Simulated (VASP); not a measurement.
Here is a VASP 6.6.1 calculation.

Contents of POSCAR:

```
CaF2
1.0
    0.0000000000      2.7195928860      2.7195928860
    2.7195928860      0.0000000000      2.7195928860
    2.7195928860      2.7195928860      0.0000000000
Ca F
1 2
Direct
    0.0000000000      0.0000000000      0.0000000000
    0.2500000000      0.2500000000      0.2500000000
    0.7500000000      0.7500000000      0.7500000000
```

The input INCAR.step1:

```
SYSTEM = CaF2
  ALGO = Normal
  EDIFF = 1E-8
  ENCUT = 500
  GGA = CA
  ISMEAR = 0
  LASPH = .TRUE.
  LCHARG = .FALSE.
  LREAL = .FALSE.
  LWAVE = .TRUE.
  NELM = 100
  PREC = Accurate
  SIGMA = 0.01
```

The input INCAR.step2:

```
SYSTEM = CaF2
  ALGO = Exact
  EDIFF = 1E-8
  ENCUT = 500
  GGA = CA
  ISMEAR = 0
  ISTART = 1
  LASPH = .TRUE.
  LCHARG = .FALSE.
  LOPTICS = .TRUE.
  LREAL = .FALSE.
  LWAVE = .TRUE.
  NBANDS = 65
  NELM = 1
  PREC = Accurate
  SIGMA = 0.01
```

File INCAR.step3:

```
SYSTEM = CaF2
  ALGO = EVGW0
  EDIFF = 1E-8
  ENCUT = 500
  ENCUTGW = 60.0
  GGA = CA
  ISMEAR = 0
  ISTART = 1
  LASPH = .TRUE.
  LCHARG = .FALSE.
  LREAL = .FALSE.
  LWAVE = .FALSE.
  NBANDS = 65
  NBANDSGW = 20
  NELMGW = 1
  NOMEGA = 48
  PREC = Accurate
  PRECFOCK = Fast
  SIGMA = 0.01
```

File KPOINTS:

```
k-points
0
G
  4 4 4
  0 0 0
```

Potentials or basis: VASP PAW LDA potentials, release 64 (Ca_sv_GW, F_GW).

The run is started by

```console
$ cat potpaw_LDA.64/Ca_sv_GW/POTCAR potpaw_LDA.64/F_GW/POTCAR > POTCAR
$ cp INCAR.step1 INCAR
$ mpirun -np 1 vasp_std > vasp.out
$ cp INCAR.step2 INCAR
$ mpirun -np 1 vasp_std > vasp.out
$ cp INCAR.step3 INCAR
$ mpirun -np 1 vasp_std > vasp.out
```

Q: Predict the quasiparticle gap.

A: 10.58 eV.

Q: Predict the least direct quasiparticle gap.

A: 10.88 eV.

Q: Estimate the band gap on the k mesh, mean-field level.

A: 7.00 eV, indirect (least direct gap 7.25 eV).

Caveat: the k points lie up to 0.50 Å⁻¹ apart; bands, screening cutoff and mesh are small and nothing is extrapolated, so the quasiparticle values aren't converged. A k mesh can miss the band edges.

Timing: the VASP run behind this (3 atoms in its input) took 3.9 min on one MPI rank of AMD EPYC 7R13. The host was shared with other jobs.
